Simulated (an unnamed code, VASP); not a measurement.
Bi: VASP beside the unnamed code

Contents of INCAR:

```
SYSTEM = Bi
PREC = Accurate
ENCUT = 520
EDIFF = 1E-6
ISMEAR = -1
SIGMA = 0.1
LREAL = .FALSE.
LASPH = .TRUE.
NELM = 100
ALGO = Normal
ISIF = 2
LWAVE = .FALSE.
LCHARG = .TRUE.
LELF = .TRUE.
LVHAR = .TRUE.
NBANDS = 14
```

File KPOINTS:

```
regular mesh
0
G
  13 13 13
  0 0 0
```

The input POSCAR:

```
Bi
1.0
    0.0000000000      2.3861328397      2.3861328397
    2.3861328397      0.0000000000      2.3861328397
    2.3861328397      2.3861328397      0.0000000000
Bi
1
Direct
    0.0000000000      0.0000000000      0.0000000000
```

Input for the unnamed code:

```yaml
crystal:
  lattice:
    - [0.0, 2.3861328397, 2.3861328397]
    - [2.3861328397, 0.0, 2.3861328397]
    - [2.3861328397, 2.3861328397, 0.0]
  atoms:
    - { symbol: Bi, position: [0.0, 0.0, 0.0] }
hamiltonian:
  xc: lda
  pseudopotentials:
    kind: paw
    paw:
      Bi: "pseudopotentials/Bi.paw"
basis:
  ecutwfc: 420
  fft_grid_basis: typed
kpoints:
  mp_grid: { grid: [13, 13, 13], shift: [0, 0, 0] }
magnetization:
  spin_polarized: false
scf:
  occupations: { method: fermi_dirac, width: 0.1 }
  lower_state_search: "off"
output:
  stress: true
```

Alike in both runs: task single point; functional LDA; k mesh 13 × 13 × 13; occupations fermi-dirac, width 0.1 eV; no spin polarisation.

```csv
,VASP,unnamed code
version,VASP 6.6.1,unnamed code
potentials or method,"VASP PAW LDA potentials, release 64 (Bi_d), cutoff 520 eV","plane waves (420 eV) with PAW, scalar-relativistic"
valence electrons in the cell,15,15
```

VASP gave:

- pressure (GPa): 6.4

Question: Estimate the unnamed code's values.

Answer: Pressure (GPa): 6.3.

LDA's correlation is that of Perdew and Zunger in VASP and of Perdew and Wang (1992) in the unnamed code.

Spin-orbit coupling is off throughout.

Run times:

|  | VASP | unnamed code |
| --- | --- | --- |
| wall time | not given | 0.52 s |
| run on | 1 core | 2 threads |
| processor | Intel Xeon Platinum 8488C (Sapphire Rapids) | AMD EPYC 9R45 (Zen 5) |
| launch command | `mpirun -np 1 vasp_std > vasp.out` | not recorded |

Each run was timed once on a host shared with other jobs, which can slow it. A run may also have computed things that aren't shown. The unnamed code was a development build.
